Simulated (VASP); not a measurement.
# SiO2 (P4_2/mnm) in VASP: further runs

The runs below take SiO2 through single point, with PBE.

Everything below comes from runs of VASP 6.6.1. Logs are shortened: lines on timing, memory, paths and dates and some standing lists are left out, and cuts for length are marked.

### 1 The cell of the first run

Symmetry: P4_2/mnm, No. 136, tetragonal system. Conventional cell: a = 4.190 Å, b = 4.190 Å, c = 2.670 Å, α = 90.00°, β = 90.00°, γ = 90.00°. Si (site symmetry mmm) has 6 O at 1.76 to 1.81 Å within 2.3 Å. O (site symmetry m2m) has 3 Si at 1.76 to 1.81 Å and 1 O at 2.30 Å within 2.3 Å.

### 2 Single point, PBE

Contents of INCAR:

```
PREC = Accurate ; ENCUT = 600
EDIFF = 1E-6 ; ISMEAR = 0
SIGMA = 0.02 ; LREAL = F
LASPH = T ; NELM = 120
ALGO = Normal ; ISIF = 2
LWAVE = F ; LCHARG = F
GGA = PE ; NBANDS = 25
GGA_COMPAT = F
```

Contents of KPOINTS:

```
regular mesh
0
Gamma
  6 6 8
```

Contents of POSCAR:

```
SiO2
1.0
    4.1900000000      0.0000000000      0.0000000000
    0.0000000000      4.1900000000      0.0000000000
    0.0000000000      0.0000000000      2.6700000000
Si O
2 4
Direct
    0.0000000000      0.0000000000      0.0000000000
    0.5000000000      0.5000000000      0.5000000000
    0.3060000000      0.3060000000      0.0000000000
    0.6940000000      0.6940000000      0.0000000000
    0.1940000000      0.8060000000      0.5000000000
    0.8060000000      0.1940000000      0.5000000000
```

Potentials or basis: VASP PAW PBE potentials, release 64 (Si, O).

Run with:

```sh
$ cat potpaw_PBE.64/Si/POTCAR potpaw_PBE.64/O/POTCAR > POTCAR
$ mpirun -np 1 vasp_std > vasp.out
```

OUTCAR:

```text
PREC = Accurate
   ENCUT = 600
   EDIFF = 1E-6
   ISMEAR = 0
   LREAL = F
   LASPH = T
   NELM = 120
   ISIF = 2
   GGA = PE

 ion  position               nearest neighbor table
   1  0.000  0.000  0.000-   5 1.76   6 1.76   5 1.76   6 1.76   3 1.81   4 1.81
   2  0.500  0.500  0.500-   3 1.76   4 1.76   3 1.76   4 1.76   5 1.81   6 1.81
   3  0.306  0.306  0.000-   2 1.76   2 1.76   1 1.81
   4  0.694  0.694  0.000-   2 1.76   2 1.76   1 1.81
   5  0.194  0.806  0.500-   1 1.76   1 1.76   2 1.81
   6  0.806  0.194  0.500-   1 1.76   1 1.76   2 1.81

  LATTYP: Found a simple tetragonal cell.
 ALAT       =     4.1900000000
 C/A-ratio  =     0.6372315036

  Lattice vectors:

 A1 = (   4.1900000000,   0.0000000000,   0.0000000000)
 A2 = (   0.0000000000,   4.1900000000,   0.0000000000)
 A3 = (   0.0000000000,   0.0000000000,   2.6700000000)

Analysis of symmetry for initial positions (statically):
=====================================================================
 Subroutine PRICEL returns:
 Original cell was already a primitive cell.

 Routine SETGRP: Setting up the symmetry group for a
 simple tetragonal supercell.

 Subroutine GETGRP returns: Found 16 space group operations
 (whereof  8 operations were pure point group operations)
 out of a pool of 16 trial point group operations.

The static configuration has the point symmetry D_2h.
 The point group associated with its full space group is D_4h.

Analysis of symmetry for dynamics (positions and initial velocities):
=====================================================================
 Subroutine PRICEL returns:
 Original cell was already a primitive cell.

 Routine SETGRP: Setting up the symmetry group for a
 simple tetragonal supercell.

 Subroutine GETGRP returns: Found 16 space group operations
 (whereof  8 operations were pure point group operations)
 out of a pool of 16 trial point group operations.

The dynamic configuration has the point symmetry D_2h.
 The point group associated with its full space group is D_4h.

 Subroutine INISYM returns: Found 16 space group operations
 (whereof  8 operations are pure point group operations),
 and found     1 'primitive' translations

----------------------------------------------------------------------------------------

                                     Primitive cell

  volume of cell :      46.8748

  direct lattice vectors                    reciprocal lattice vectors
[... 99 lines left out ...]
   IBRION =     -1    ionic relax: 0-MD 1-quasi-New 2-CG
   NFREE  =      0    steps in history (QN), initial steepest desc. (CG)
   ISIF   =      2    stress and relaxation
   ISYM   =      2    0-nonsym 1-usesym 2-fastsym
   POTIM  = 0.5000    time-step for ionic-motion
   TEBEG  =    0.0;   TEEND  =   0.0 temperature during run
   PSTRESS=    0.0 pullay stress
   NELECT =      32.0000    total number of electrons
   NUPDOWN=      -1.0000    fix difference up-down
   EMIN   =  10.00;   EMAX   =-10.00  energy-range for DOS
   EFERMI =   0.00;   METHOD = LEGACY
   ISMEAR =     0;   SIGMA  =   0.02  broadening in eV -4-tet -1-fermi 0-gaus
   EFERMI_NEDOS =   21; number of points for ismear=-14 and -15
   IALGO  =     38    algorithm
   IMIX   =      4    mixing-type and parameters
     AMIX     =   0.40;   BMIX     =  1.00
     AMIX_MAG =   1.60;   BMIX_MAG =  1.00
  volume/ion in A,a.u.               =       7.81        52.72
  Fermi-wavevector in a.u.,A,eV,Ry     =   1.441490  2.724022 28.271468  2.077894
  Thomas-Fermi vector in A             =   2.560117
   LORBIT       =      0    0 simple, 1 ext, 2 COOP (PROOUT), +10 PAW based schemes
   GGA     = PE    functional components
   LHFCALC =     F    Hartree Fock is set to
   AEXX    =    0.0000 exact exchange contribution
   IVDW    =     0    specifies the selected vdW correction
   LEPSILON=     F    determine dielectric tensor
   LRPA    =     F    only Hartree local field effects (RPA)
 non-spin polarized calculation
 Gauss-broadening in eV      SIGMA  =   0.02
  energy-cutoff  :      600.00
  volume of cell :       46.87
 maximum number of plane-waves:      1588
 NGX is ok and might be reduce to    36
   NGX = 17   NGY = 17   NGZ = 11

 number of electron      32.0000003 magnetization

 Free energy of the ion-electron system (eV)
  ---------------------------------------------------
  ext. energy  EPLUGINS =         0.00000000
  ---------------------------------------------------
  free energy    TOTEN  =       -46.29223193 eV

  energy without entropy =      -46.29223193  energy(sigma->0) =      -46.29223193

 E-fermi :   8.3003     XC(G=0): -12.2361

 val. band max:        8.1474087451   @ k =   0.0000   0.0000   0.0000
 cond. band min:      13.6402223307   @ k =   0.0000   0.0000   0.0000
 fundamental gap:      5.4928135855
 Fermi energy:         8.3003142806

 k-point     1 :       0.0000    0.0000    0.0000
  band No.  band energies     occupation
      1     -14.3664      2.00000
      2     -10.7706      2.00000
      3     -10.7706      2.00000
      4     -10.5408      2.00000
      5      -2.7014      2.00000
      6       1.7354      2.00000
[... 661 lines left out ...]
     24      21.0772      0.00000
     25      21.8660      0.00000

 [... further k-points ...]

------------------------ aborting loop because EDIFF is reached ----------------------------------------

  FORCE on cell =-STRESS in cart. coord.  units (eV):
  Direction    XX          YY          ZZ          XY          YZ          ZX
  --------------------------------------------------------------------------------------
  -------------------------------------------------------------------------------------
  Total        2.2642311      2.2642311      2.8615159      0.0000000      0.0000000      0.0000000
  in kB       77.3912784     77.3912784     97.8064382      0.0000000      0.0000000      0.0000000
  external PRESSURE =      84.1963317 kB  Pullay stress =       0.0000000 kB

 VOLUME and BASIS-vectors are now :
 -----------------------------------------------------------------------------
  energy-cutoff  :      600.00
  volume of cell :       46.87
      direct lattice vectors                 reciprocal lattice vectors
     4.190000000  0.000000000  0.000000000     0.238663484  0.000000000  0.000000000
     0.000000000  4.190000000  0.000000000     0.000000000  0.238663484  0.000000000
     0.000000000  0.000000000  2.670000000     0.000000000  0.000000000  0.374531835

 POSITION                                       TOTAL-FORCE (eV/Angst)
 -----------------------------------------------------------------------------------
      0.00000      0.00000      0.00000         0.000000     -0.000000      0.000000
      2.09500      2.09500      1.33500         0.000000     -0.000000      0.000000
      1.28214      1.28214      0.00000        -0.040937     -0.040937      0.000000
      2.90786      2.90786      0.00000         0.040937      0.040937     -0.000000
      0.81286      3.37714      1.33500         0.040937     -0.040937      0.000000
      3.37714      0.81286      1.33500        -0.040937      0.040937     -0.000000
 -----------------------------------------------------------------------------------
    total drift:                               -0.000000      0.000000      0.000000

  FREE ENERGIE OF THE ION-ELECTRON SYSTEM (eV)
  ---------------------------------------------------
  free  energy   TOTEN  =       -46.2922319276 eV

  energy  without entropy=      -46.2922319276  energy(sigma->0) =      -46.29223193
```

OSZICAR:

```text
N       E                     dE             d eps       ncg     rms          rms(c)
DAV:   1     0.149183247562E+03    0.14918E+03   -0.19305E+04  2508   0.139E+03
DAV:   2    -0.433372609915E+02   -0.19252E+03   -0.18475E+03  3167   0.296E+02
DAV:   3    -0.508636735216E+02   -0.75264E+01   -0.74919E+01  3329   0.552E+01
DAV:   4    -0.509132470676E+02   -0.49574E-01   -0.49558E-01  2903   0.516E+00
DAV:   5    -0.509136553640E+02   -0.40830E-03   -0.40818E-03  3360   0.441E-01    0.175E+01
DAV:   6    -0.462335195328E+02    0.46801E+01   -0.13187E+01  3161   0.245E+01    0.801E+00
DAV:   7    -0.462724013115E+02   -0.38882E-01   -0.75963E-01  3172   0.508E+00    0.294E+00
DAV:   8    -0.462855999825E+02   -0.13199E-01   -0.25614E-02  3094   0.140E+00    0.109E+00
DAV:   9    -0.462920424198E+02   -0.64424E-02   -0.94963E-03  3172   0.826E-01    0.264E-01
DAV:  10    -0.462922497427E+02   -0.20732E-03   -0.46780E-04  3118   0.155E-01    0.444E-02
DAV:  11    -0.462922309740E+02    0.18769E-04   -0.82600E-05  3257   0.658E-02    0.778E-03
DAV:  12    -0.462922319276E+02   -0.95359E-06   -0.51436E-06  3061   0.162E-02
   1 F= -.46292232E+02 E0= -.46292232E+02  d E =-.161599E-29
```

stdout:

```text
POSCAR found type information on POSCAR SiO
 POSCAR found :  2 types and       6 ions
 scaLAPACK will be used
 LDA part: xc-table for (Slater+PW92), standard interpolation
 POSCAR, INCAR and KPOINTS ok, starting setup
 FFT: planning ... GRIDC
 FFT: planning ... GRID_SOFT
 FFT: planning ... GRID
 WAVECAR not read
 entering main loop
```

Run time: 61 s. Hardware: 1 thread of Intel Xeon 8481C, shared host; peak memory 0.2 GiB.

What came out:

| Item | Value |
| --- | --- |
| Free energy | -46.2922 eV |
| Pressure | 8.4 GPa |
| Largest force | 0.058 eV/Å |
| Band gap on the k mesh | 5.49 eV |

Forces in eV/Å, atoms in the order of the input:
```
Si   0.000  0.000  0.000
Si   0.000  0.000  0.000
O   -0.041 -0.041  0.000
O    0.041  0.041  0.000
O    0.041 -0.041  0.000
O   -0.041  0.041  0.000
```

Caveat: the cell stands under pressure. A k mesh can miss the band edges.

### 3 Single point, PBE

Contents of INCAR:

```
SYSTEM = SiO2
PREC = Accurate
ENCUT = 600
EDIFF = 1E-6
ISMEAR = 0
SIGMA = 0.02
LREAL = .FALSE.
LASPH = .TRUE.
NELM = 120
ALGO = Normal
ISIF = 2
LWAVE = .FALSE.
LCHARG = .FALSE.
GGA = PE
NBANDS = 25
GGA_COMPAT = .FALSE.
```

Contents of KPOINTS:

```
regular mesh
0
G
  6 6 8
  0 0 0
```

POSCAR is that of step 2.

Potentials or basis: VASP PAW PBE potentials, release 64 (Si, O).

Run with:

```sh
$ cat potpaw_PBE.64/Si/POTCAR potpaw_PBE.64/O/POTCAR > POTCAR
$ mpirun -np 1 vasp_std > vasp.out
```

Wall time 38 s (1 thread of Intel Xeon (Emerald Rapids), shared host); peak memory 0.2 GiB.

The run converged. Its results:

```
Free energy            : -46.2922 eV
Pressure               : 8.4 GPa
Largest force          : 0.058 eV/Å
Band gap on the k mesh : 5.49 eV
```

Forces in eV/Å, atoms in the order of the input:
```
Si   0.000  0.000  0.000
Si   0.000  0.000  0.000
O   -0.041 -0.041  0.000
O    0.041  0.041  0.000
O    0.041 -0.041  0.000
O   -0.041  0.041  0.000
```

Stress tensor (GPa, compression positive):
```
7.74 0.00 0.00
0.00 7.74 0.00
0.00 0.00 9.78
```

Levels at points of the mesh, in eV from the valence-band top:
| k point | band 12 | band 13 | band 14 | band 15 | band 16 | band 17 | band 18 | band 19 | band 20 | band 21 |
| --- | --- | --- | --- | --- | --- | --- | --- | --- | --- | --- |
| (0.00, 0.00, 0.00) | -3.11 | -2.50 | -0.88 | -0.88 | 0.00 | 5.49 | 6.71 | 8.47 | 8.47 | 11.12 |
| (0.50, 0.00, 0.00) | -3.85 | -2.67 | -2.67 | -1.06 | -1.06 | 7.67 | 7.67 | 9.06 | 9.06 | 11.00 |
| (0.50, 0.50, 0.00) | -3.24 | -2.65 | -2.65 | -2.26 | -2.26 | 7.36 | 7.36 | 10.03 | 10.03 | 13.09 |
| (0.00, 0.00, 0.50) | -4.61 | -3.04 | -3.04 | -2.66 | -2.66 | 9.01 | 9.01 | 12.59 | 12.59 | 12.67 |
| (0.50, 0.00, 0.50) | -3.96 | -2.27 | -2.27 | -1.74 | -1.74 | 8.71 | 8.71 | 9.78 | 9.78 | 12.24 |
| (0.50, 0.50, 0.50) | -4.48 | -1.76 | -1.76 | -1.54 | -1.54 | 7.10 | 7.10 | 10.97 | 10.97 | 11.66 |

Caveat: the cell stands under pressure. A k mesh can miss the band edges.
